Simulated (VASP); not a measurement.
Write the native input for VASP 6.6.1 that does the following.

| Quantity | Value |
| --- | --- |
| Task | single point |
| Functional | PBEsol |
| Potentials or basis | VASP PAW PBE potentials, release 64 (Th, Br) |
| Cutoff | 520 eV |
| k mesh | 8 × 8 × 8 |
| Occupations | gaussian, width 0.05 eV |
| Spin | no spin polarisation |
| Dipole correction | no |
| Further INCAR settings | ALGO = Normal; EDIFF = 1e-06; NBANDS = 24 |

The structure of ThBr3 lies in POSCAR:

```
ThBr3
1.0
    0.0000000000      3.6277833749      3.6277833749
    3.6277833749      0.0000000000      3.6277833749
    3.6277833749      3.6277833749      0.0000000000
Th Br
1 3
Direct
    0.0000000000      0.0000000000      0.0000000000
    0.5000000000      0.5000000000      0.5000000000
    0.2500000000      0.2500000000      0.2500000000
    0.7500000000      0.7500000000      0.7500000000
```

The input as run:

INCAR

```
ALGO = Normal
EDIFF = 1E-6
ENCUT = 520
GGA = PS
ISIF = 2
ISMEAR = 0
LASPH = True
LCHARG = False
LREAL = False
LWAVE = False
NBANDS = 24
NELM = 100
PREC = Accurate
SIGMA = 0.05
```

KPOINTS

```
k-points
0
Gamma
  8 8 8
```

Potentials or basis: VASP PAW PBE potentials, release 64 (Th, Br).

Launch:

```bash
$ cat potpaw_PBE.64/Th/POTCAR potpaw_PBE.64/Br/POTCAR > POTCAR
$ mpirun -np 1 vasp_std > vasp.out
```

Results of the run:

The pressure is -0.1 GPa and the band gap on the k mesh is zero (an odd number of electrons rules out a gap without spin polarisation).

Caveat: the PAW data sets were made with another functional, which shifts forces and pressure a little; spin-orbit coupling is left out, which moves the levels of the heavy elements; an odd number of electrons without spin polarisation forces a metal; a magnetic or distorted state may lie lower.

It took 41 s on 1 thread of Intel(R) Xeon(R) 6975P-C (Granite Rapids) (shared host), peak memory 0.28 GiB.
